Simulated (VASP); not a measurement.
Set up this calculation in VASP 6.6.1, as the native input.

| Item | Value |
| --- | --- |
| Task | single point |
| Functional | PBE |
| Potentials or basis | VASP PAW PBE potentials, release 64 (Li_sv, Rh_pv) |
| Cutoff | 520 eV |
| k mesh | 8 × 6 × 4 |
| Occupations | gaussian, width 0.2 eV |
| Spin | no spin polarisation |
| Dipole correction | no |
| Further INCAR settings | ALGO = Fast; EDIFF = 1e-06; NBANDS = 30 |

The structure of Li2Rh lies in POSCAR:

```
Li2Rh
1.0
    2.7225477159      0.0000000000      0.0000000000
    0.0000000000      4.7155909700      0.0000000000
    0.0000000000      0.0000000000      6.8815440621
Li Rh
4 2
Direct
    1.0000000000      0.3333333333      0.3008299752
    0.5000000000      0.8333333333      0.3008299752
    0.5000000000      0.1666666667      0.6991700248
    0.0000000000      0.6666666667      0.6991700248
    0.0000000000      0.0000000000      0.0000000000
    0.5000000000      0.5000000000      1.0000000000
```

One way to write it, as run:

INCAR

```
SYSTEM = Li2Rh
PREC = Accurate ; ENCUT = 520
EDIFF = 1E-6 ; ISMEAR = 0
SIGMA = 0.2 ; LREAL = .FALSE.
LASPH = .TRUE. ; NELM = 80
ALGO = Fast ; ISIF = 2
LWAVE = .FALSE. ; LCHARG = .FALSE.
GGA = PE ; NBANDS = 30
```

KPOINTS

```
Automatic mesh
0
G
  8 6 4
  0 0 0
```

Potentials or basis: VASP PAW PBE potentials, release 64 (Li_sv, Rh_pv).

Command:

```sh
$ cat potpaw_PBE.64/Li_sv/POTCAR potpaw_PBE.64/Rh_pv/POTCAR > POTCAR
$ mpirun -np 1 vasp_std > vasp.out
```

Results of the run:

```json
{
  "Largest force": "0.008 eV/Å",
  "Band gap on the k mesh": "zero (bands 21 and 22 overlap by 2.14 eV)"
}
```

Run time: 2.7 min on 1 thread of Intel(R) Xeon(R) Platinum 8488C (Sapphire Rapids), on a shared host, peak memory 0.28 GiB.
